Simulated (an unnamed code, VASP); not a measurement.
## Two plane-wave programs on Mg5Te2

File INCAR:

```
  ALGO = Normal
  EDIFF = 1E-7
  EDIFFG = -0.08
  ENCUT = 600
  GGA = PE
  IBRION = 2
  ISIF = 3
  ISMEAR = 0
  LASPH = T
  LCHARG = F
  LREAL = F
  LWAVE = F
  NELM = 60
  NSW = 36
  PREC = Accurate
  SIGMA = 0.2
```

File KPOINTS:

```
k-points
0
Gamma
  5 5 2
```

Contents of POSCAR:

```
Mg5Te2
1.0
    3.6000000000      0.0000000000      0.0000000000
   -1.8000000000      3.1176914500      0.0000000000
    0.0000000000      0.0000000000     13.1000000000
Mg Te
5 2
Direct
    0.3333333300      0.6666666700      0.7130000000
    0.6666666700      0.3333333300      0.5800000000
    0.6666666700      0.3333333300      0.2870000000
    0.3333333300      0.6666666700      0.4200000000
    0.0000000000      0.0000000000      0.0000000000
    0.6666666700      0.3333333300      0.8520000000
    0.3333333300      0.6666666700      0.1480000000
```

Input for the unnamed code:

```yaml
crystal:
  lattice:
    - [3.6, 0.0, 0.0]
    - [-1.8, 3.11769145, 0.0]
    - [0.0, 0.0, 13.1]
  atoms:
    - { symbol: Mg, position: [0.33333333, 0.66666667, 0.713] }
    - { symbol: Mg, position: [0.66666667, 0.33333333, 0.58] }
    - { symbol: Mg, position: [0.66666667, 0.33333333, 0.287] }
    - { symbol: Mg, position: [0.33333333, 0.66666667, 0.42] }
    - { symbol: Mg, position: [0.0, 0.0, 0.0] }
    - { symbol: Te, position: [0.66666667, 0.33333333, 0.852] }
    - { symbol: Te, position: [0.33333333, 0.66666667, 0.148] }
basis:
  ecutwfc: 420
kpoints:
  mp_grid: { grid: [5, 5, 2] }
hamiltonian:
  xc: pbe
scf:
  occupations: { method: gaussian, width: 0.2 }
  lower_state_search: "off"
output:
  forces: true
  stress: true
  eigenvalues: true
relax:
  adjacent_minimum: "off"
  f_tol: 0.08
  max_steps: 16
  cell: { stress_tol: 0.8 }
```

Alike in both runs: task relaxation of cell and atoms; functional PBE; k mesh 5 × 5 × 2; occupations gaussian, width 0.2 eV; no spin polarisation.

|  | VASP | unnamed code |
| --- | --- | --- |
| version | VASP 6.6.1 | unnamed code |
| potentials or method | VASP PAW PBE potentials, release 64 (Mg, Te), cutoff 600 eV | scalar-relativistic, plane waves, PAW |
| valence electrons in the cell | 22 | 82 |

|  | VASP | unnamed code | unnamed code less VASP |
| --- | --- | --- | --- |
| gap on the k mesh at the Fermi level, each at its own relaxed structure (eV) | none | none | - |
| relaxed volume (Å³/atom) | 27.72 | 27.97 | +0.255 |
| relaxed cell length with the largest relative difference (Å) | 12.524 | 13.438 | +0.9140 |

A gap of «none» marks a metal or a gap that the smearing closes. One of these differences is far larger than is usual between the two programs; its cause wasn't traced. VASP's potentials hold 22 valence electrons a cell and the unnamed code's 82, so a difference there can come from the potentials and not from the codes.

The k mesh is coarse, so the values compare programs but aren't converged. Neither program's run includes spin-orbit coupling. Noted on VASP's run: the volume moved by over 15 %.

How long it took:

|  | unnamed code | VASP |
| --- | --- | --- |
| wall time | 44 s | not given |
| run on | 1 thread | 1 core |
| processor | Intel Xeon at 2.7 GHz | Intel Xeon 6975P-C (Granite Rapids) |
| launch command | `dft run input.yaml --threads 1 --pin off --max-ram 2560MiB --backend cpu --events-out ev --progress --plain --runs-dir out` | `mpirun -np 1 vasp_std > vasp.out` |

Each time is that of a single run on a shared host, so it is rough. The unnamed code's time covers its whole relaxation, of 6 steps. The unnamed code was a development build.
